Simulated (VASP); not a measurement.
Input of a VASP 6.6.1 run:

POSCAR

```
Mo
1.0
    2.7360660955      0.0000000000      0.0000000000
   -1.3680330477      2.3695027451      0.0000000000
    0.0000000000      0.0000000000      4.9098741954
Mo
2
Direct
    0.3333333333      0.6666666667      0.2500000000
    0.6666666667      0.3333333333      0.7500000000
```

The input INCAR.step1:

```
SYSTEM = Mo
PREC     = Accurate       ! precision mode
ENCUT    = 550            ! plane-wave cutoff, eV
ISMEAR   = 0              ! smearing method
SIGMA    = 0.1            ! smearing width, eV
LREAL    = .False.        ! projectors in reciprocal space
LASPH    = .True.         ! aspherical terms in the spheres
NELM     = 120            ! most SCF steps
GGA      = PE             ! functional
ALGO     = Normal         ! electronic algorithm
EDIFF    = 1E-5           ! SCF threshold, eV
LWAVE    = .True.         ! write WAVECAR
LCHARG   = .False.        ! write CHGCAR
GGA_COMPAT= .False.      
IBRION   = 2              ! ionic algorithm
ISIF     = 3              ! what is computed and relaxed
EDIFFG   = -0.005         ! ionic threshold
NELMIN   = 4            
NSW      = 100            ! ionic steps
KPAR     = 4
```

The input INCAR.step2:

```
SYSTEM = Mo
PREC     = Accurate       ! precision mode
ENCUT    = 550            ! plane-wave cutoff, eV
EDIFF    = 1E-7           ! SCF threshold, eV
ISMEAR   = 0              ! smearing method
SIGMA    = 0.1            ! smearing width, eV
LREAL    = .False.        ! projectors in reciprocal space
LASPH    = .True.         ! aspherical terms in the spheres
NELM     = 120            ! most SCF steps
ALGO     = Normal         ! electronic algorithm
ISIF     = 3              ! what is computed and relaxed
LWAVE    = .False.        ! write WAVECAR
LCHARG   = .False.        ! write CHGCAR
METAGGA  = R2SCAN         ! meta-GGA
LMIXTAU  = .True.       
IBRION   = 2              ! ionic algorithm
NSW      = 100            ! ionic steps
EDIFFG   = -0.01          ! ionic threshold
ISTART   = 1            
GGA_COMPAT= .False.      
NELMIN   = 4            
KPAR     = 4
```

File KPOINTS:

```
Automatic mesh
0
Gamma
  24 24 12
  0 0 0
```

Potentials or basis: VASP PAW PBE potentials, release 64 (Mo_sv).

Run with:

```console
$ cat potpaw_PBE.64/Mo_sv/POTCAR > POTCAR
$ cp INCAR.step1 INCAR
$ mpirun -np 4 vasp_std > vasp.out
$ cp INCAR.step2 INCAR
$ mpirun -np 4 vasp_std > vasp.out
```

**Question.** What does it give for the relaxed volume?

**Answer.** 16.04 Å³/atom.

**Question.** Estimate the relaxed cell.

**Answer.** a = 2.740 Å, b = 2.740 Å, c = 4.934 Å, α = 90.00°, β = 90.00°, γ = 120.00°.

**Question.** What does it give for the space group after relaxing (to 0.1 Å)?

**Answer.** P6_3/mmc (No. 194).

Step by step:
| step | energy change (eV) | largest force (eV/Å) | pressure (GPa) | volume (Å³) |
| --- | --- | --- | --- | --- |
| 1 | 0.0000 | 0.0000 | 1.78 | 31.83 |
| 2 | 0.0067 | 0.0000 | -4.35 | 32.65 |
| 3 | -0.0013 | 0.0000 | -0.05 | 32.07 |
| 4 | -0.0014 | 0.0000 | 0.00 | 32.07 |

Caveat: the PAW data sets were made with another functional, which shifts forces and pressure a little.

The r2SCAN cell relaxation behind this (2 atoms in its input) took 8.1 min of wall time on 4 MPI ranks of Intel Xeon 6975P-C (Granite Rapids). The host was shared, so the time is rough.
